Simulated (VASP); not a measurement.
Set up this calculation in VASP 6.6.1, as the native input.

```yaml
Task: single point
Functional: PBEsol
Potentials_or_basis: VASP PAW PBE potentials, release 64 (S, Mo_sv)
Cutoff: 400 eV
k_mesh: 12 × 12 × 1
Occupations: gaussian, width 0.04 eV
Spin: non-collinear spin, zero start, spin-orbit coupling
Starting_moments: "[[0.0, 0.0, 0.0], [0.0, 0.0, 0.0], [0.0, 0.0, 0.0]] μB"
Dipole_correction: yes
Further_INCAR_settings: ALGO = Normal; EDIFF = 1e-06; NBANDS = 39; NELMDL = -8
```

The structure of MoS2 lies in POSCAR:

```
MoS2
1.0
    3.1477925261      0.0000000000      0.0000000000
   -1.5738962631      2.7260682935      0.0000000000
    0.0000000000      0.0000000000     21.3200000000
S Mo
2 1
Direct
    0.6666666667      0.3333333333      0.3577494633
    0.6666666667      0.3333333333      0.5033993876
    0.3333333333      0.6666666667      0.4306157109
```

One way to write it, as run:

INCAR

```
ALGO     = Normal         # electronic algorithm
DIPOL    = 0.5 0.5 0.431
EDIFF    = 1E-6           # SCF threshold, eV
ENCUT    = 400            # plane-wave cutoff, eV
GGA      = PS             # functional
GGA_COMPAT= F            
IDIPOL   = 3            
ISIF     = 2              # what is computed and relaxed
ISMEAR   = 0              # smearing method
LASPH    = T              # aspherical terms in the spheres
LCHARG   = F              # write CHGCAR
LDIPOL   = T            
LMAXMIX  = 4              # l up to which the mixer works
LORBIT   = 11             # projections on sites
LORBMOM  = T            
LREAL    = F              # projectors in reciprocal space
LSORBIT  = T              # spin-orbit coupling
LWAVE    = F              # write WAVECAR
MAGMOM   = 0 0 0 0 0 0 0 0 0 # initial moments
NBANDS   = 39             # bands
NELM     = 200            # most SCF steps
NELMDL   = -8           
PREC     = Accurate       # precision mode
SIGMA    = 0.04           # smearing width, eV
```

KPOINTS

```
k-points
0
Gamma
  12 12 1
```

Potentials or basis: VASP PAW PBE potentials, release 64 (S, Mo_sv).

Launch:

```bash
$ cat potpaw_PBE.64/S/POTCAR potpaw_PBE.64/Mo_sv/POTCAR > POTCAR
$ mpirun -np 1 vasp_ncl > vasp.out
```

It gave:

```yaml
Largest_force: 0.083 eV/Å
Net_moment: 0.00 μB per cell
Valence_electrons_inside_the_program's_atomic_spheres: S 3.69; Mo 12.53
```

Caveat: the PAW data sets were made with another functional, which shifts forces and pressure a little.

Run time: 15 min on 1 thread of Oxide Virtual Turin-like Processor (shared host), peak memory 0.64 GiB.
